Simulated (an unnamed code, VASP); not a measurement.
## One calculation of Re2Br, two programs

```xyz
3
Lattice="1.7937 1.0356 5.4175 -1.7937 1.0356 5.4175 0.0000 -2.0712 5.4175" Properties=species:S:1:pos:R:3 pbc="T T T"
Re    0.0000    0.0000   12.1894
Re    0.0000    0.0000    4.0631
Br    0.0000    0.0000    0.0000
```

Alike in both runs: task single point; functional PBE; k mesh 6 × 6 × 6; occupations gaussian, width 0.1 eV; collinear spin.

```csv
,VASP,unnamed code
version,VASP 6.6.1,unnamed code
potentials or method,"VASP PAW PBE potentials, release 64 (Re, Br)","scalar-relativistic, plane waves, PAW"
plane-wave cutoff (eV),520,420
valence electrons in the cell,21,37
```

The unnamed code gave:

```
gap on the k mesh at the Fermi level (eV)                     : none
pressure (GPa)                                                : -11.2
traceless stress, the component that is largest in VASP (GPa) : -10.89
rms of the force components (eV/Å)                            : 1.202
net moment per atom (μB)                                      : 0.00
```

Task: What did VASP give for the same quantities?

Result: gap on the k mesh at the Fermi level (eV): none; pressure (GPa): -10.6; traceless stress, the component that is largest in VASP (GPa): -11.04; rms of the force components (eV/Å): 1.212; net moment per atom (μB): 0.00.

Atom by atom the forces differ by 0.010 eV/Å (rms over components). A gap of «none» marks a metal or a gap that the smearing closes. VASP's potentials hold 21 valence electrons a cell and the unnamed code's 37, so a difference there can come from the potentials and not from the codes. The unnamed code's warnings: seeded moment not kept.

Neither program's run includes spin-orbit coupling.

Cost of the runs:

|  | VASP | unnamed code |
| --- | --- | --- |
| wall time | not given | 15 s |
| run on | 1 core | 1 thread |
| processor | Intel Xeon Platinum 8259CL (Skylake/Cascade Lake) | AMD EPYC 7R43 (Zen 3) |
| launch command | `mpirun -np 1 vasp_std > vasp.out` | `dft run input.yaml --threads 1 --pin off --max-ram 2560MiB --backend cpu --events-out ev --progress --plain --runs-dir out` |

Each run was timed once on a host shared with other jobs, which can slow it. A run may also have computed things that aren't shown. The unnamed code was a development build.
